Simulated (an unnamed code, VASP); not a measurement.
Two plane-wave programs on ZrTiN

```xyz
6
Lattice="4.0142 0.0000 0.0000 -2.0071 3.4764 0.0000 0.0000 0.0000 6.1098" Properties=species:S:1:pos:R:3 pbc="T T T"
Zr    0.0000    0.0000    3.0549
Zr    0.0000    0.0000    0.0000
Ti    2.0071    1.1588    1.5275
Ti    0.0000    2.3176    4.5824
N     2.0071    1.1588    4.5824
N     0.0000    2.3176    1.5275
```

Change from the starting cell: species swapped into the YbCuPb type (P6_3/mmc, No. 194).

Alike in both runs: task relaxation of cell and atoms; functional PBE; k mesh 6 × 6 × 4; occupations gaussian, width 0.1 eV; collinear spin.

```csv
,VASP,unnamed code
version,VASP 6.6.1,unnamed code
potentials or method,"VASP PAW PBE potentials, release 64 (Zr_sv, Ti_sv, N)","scalar-relativistic, plane waves, PAW"
plane-wave cutoff (eV),600,420
valence electrons in the cell,58,58
```

The unnamed code gave:

| Quantity | Value |
| --- | --- |
| gap on the k mesh at the Fermi level, each at its own relaxed structure (eV) | none |
| net moment per atom (μB) | 0.00 |
| relaxed volume (Å³/atom) | 16.92 |
| relaxed length of the cell vector where the two differ most in proportion (Å) | 10.800 |

Q: What did VASP give for the same quantities?

A: gap on the k mesh at the Fermi level, each at its own relaxed structure (eV): none; net moment per atom (μB): 0.00; relaxed volume (Å³/atom): 14.93; relaxed length of the cell vector where the two differ most in proportion (Å): 8.708.

A gap of «none» marks a metal or a gap that the smearing closes. One of these differences is far larger than is usual between the two programs; its cause wasn't traced. The unnamed code's warnings: seeded moment not kept.

Cost of the runs:

- unnamed code: 12 min of wall time on 1 thread of an Intel Xeon at 2.5 GHz (Skylake/Cascade Lake), started by `dft run input.yaml --threads 1 --pin off --max-ram 2560MiB --backend cpu --events-out ev --progress --plain --runs-dir out`.

Each run was timed once on a shared host, so it is rough. The unnamed code's time covers its whole relaxation, of 28 steps. The unnamed code was a development build.
